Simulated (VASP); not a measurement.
Set up this calculation in VASP 6.6.1, as the native input.

| Item | Value |
| --- | --- |
| Task | single point |
| Functional | PBE |
| Dispersion | D3(BJ) |
| Potentials or basis | VASP PAW PBE potentials, release 64 (Mg, O) |
| Cutoff | 520 eV |
| k mesh | 9 × 9 × 1 |
| Occupations | gaussian, width 0.05 eV |
| Spin | no spin polarisation |
| Dipole correction | yes |
| Further INCAR settings | ALGO = Normal; EDIFF = 1e-06; NBANDS = 16; NELMDL = -8 |

The structure of MgO lies in POSCAR:

```
MgO
1.0
    3.2945170974      0.0000000000      0.0000000000
   -1.6472585487      2.8531354995      0.0000000000
    0.0000000000      0.0000000000     17.5000000000
Mg O
2 2
Direct
    0.3333333333      0.6666666667      0.2571428571
    0.6666666667      0.8333333333      0.4742857143
    0.6666666667      0.3333333333      0.2571428571
    0.3333333333      1.1666666667      0.4742857143
```

This cell differs from its parent crystal: layers slid over each other.

One way to write it, as run:

INCAR

```
ALGO = Normal
DIPOL = 0.5 0.5 0.366
EDIFF = 1E-6
ENCUT = 520
GGA = PE
GGA_COMPAT = False
IDIPOL = 3
ISIF = 2
ISMEAR = 0
IVDW = 12
LASPH = True
LCHARG = True
LDIPOL = True
LELF = True
LREAL = False
LVACPOTAV = True
LVHAR = True
LWAVE = False
NBANDS = 16
NELM = 120
NELMDL = -8
PREC = Accurate
SIGMA = 0.05
```

KPOINTS

```
k-points
0
Gamma
  9 9 1
```

Potentials or basis: VASP PAW PBE potentials, release 64 (Mg, O).

Command:

```bash
$ cat potpaw_PBE.64/Mg/POTCAR potpaw_PBE.64/O/POTCAR > POTCAR
$ mpirun -np 1 vasp_std > vasp.out
```

Results of the run:

```yaml
Largest_force: 0.081 eV/Å
Band_gap_on_the_k_mesh: 2.90 eV (least direct gap 3.31 eV)
Dispersion_energy_per_atom: -0.112 eV
```

Caveat: the cell differs from its parent crystal (layers slid over each other).

Run time: 2.3 min on 1 thread of Intel Xeon 8481C, on a shared host, peak memory 0.34 GiB.
